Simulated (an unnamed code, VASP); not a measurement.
This is a calculation of MoS2 for VASP 6.6.1.

Contents of INCAR:

```
PREC = Accurate
ENCUT = 520
EDIFF = 1E-7
ISMEAR = -1
SIGMA = 0.05
LREAL = F
LASPH = T
NELM = 80
ALGO = Normal
ISIF = 2
LWAVE = F
LCHARG = F
GGA = CA
NBANDS = 20
```

The input KPOINTS:

```
Automatic mesh
0
Gamma
  9 9 4
```

POSCAR

```
MoS2
1.0
    3.2058030729      0.0000000000      0.0000000000
   -1.6029015365      2.7763069006      0.0000000000
    0.0000000000      0.0000000000      6.2701065500
Mo S
1 2
Direct
    0.0000000000      0.0000000000      0.5000000000
    0.6666666667      0.3333333333      0.7446806800
    0.3333333333      0.6666666667      0.2553193200
```

Potentials or basis: VASP PAW LDA potentials, release 64 (Mo_sv, S).

The run is started by

```bash
$ cat potpaw_LDA.64/Mo_sv/POTCAR potpaw_LDA.64/S/POTCAR > POTCAR
$ mpirun -np 1 vasp_std > vasp.out
```

Task: Translate it to the unnamed code. Potentials there: unnamed-code PAW.

Result: As run (the cutoff follows the program's own potentials):

input.yaml

```yaml
crystal:
  lattice:
    - [3.2058030729, 0.0, 0.0]
    - [-1.6029015365, 2.7763069006, 0.0]
    - [0.0, 0.0, 6.27010655]
  atoms:
    - { symbol: Mo, position: [0.0, 0.0, 0.5] }
    - { symbol: S, position: [0.6666666667, 0.3333333333, 0.74468068] }
    - { symbol: S, position: [0.3333333333, 0.6666666667, 0.25531932] }
hamiltonian:
  xc: lda
  pseudopotentials: { kind: paw }
kpoints:
  mp_grid: { grid: [9, 9, 4] }
scf:
  occupations: { method: fermi_dirac, width: 0.05 }
output:
  forces: true
  stress: true
  eigenvalues: true
```

Potentials or basis: unnamed-code PAW.

Command:

```sh
$ dft run input.yaml --threads 2 --pin off --max-ram 5632MiB --backend cpu --events-out ev --progress --plain --runs-dir out
```

Both were run:

|  | VASP | unnamed code | unnamed code less VASP |
| --- | --- | --- | --- |
| gap on the k mesh at the Fermi level (eV) | none | none | - |
| pressure (GPa) | -3.3 | -3.4 | -0.12 |
| traceless stress, the component that is largest in VASP (GPa) | 2.46 | 2.43 | -0.022 |
| rms of the force components (eV/Å) | 0.090 | 0.079 | -0.0104 |

LDA's correlation is that of Perdew and Zunger in VASP and of Perdew and Wang (1992) in the unnamed code. Atom by atom the forces differ by 0.010 eV/Å (rms over components). A gap of «none» marks a metal or a gap that the smearing closes.

Run times:

- unnamed code: 0.69 s of wall time on 2 threads of an Intel Xeon 6975P-C (Granite Rapids), started by `dft run input.yaml --threads 2 --pin off --max-ram 5632MiB --backend cpu --events-out ev --progress --plain --runs-dir out`.

Each time is that of a single run on a shared host, so it is rough. A time includes anything else that the run computed. The unnamed code was a development build. These times show the scale of the cost.
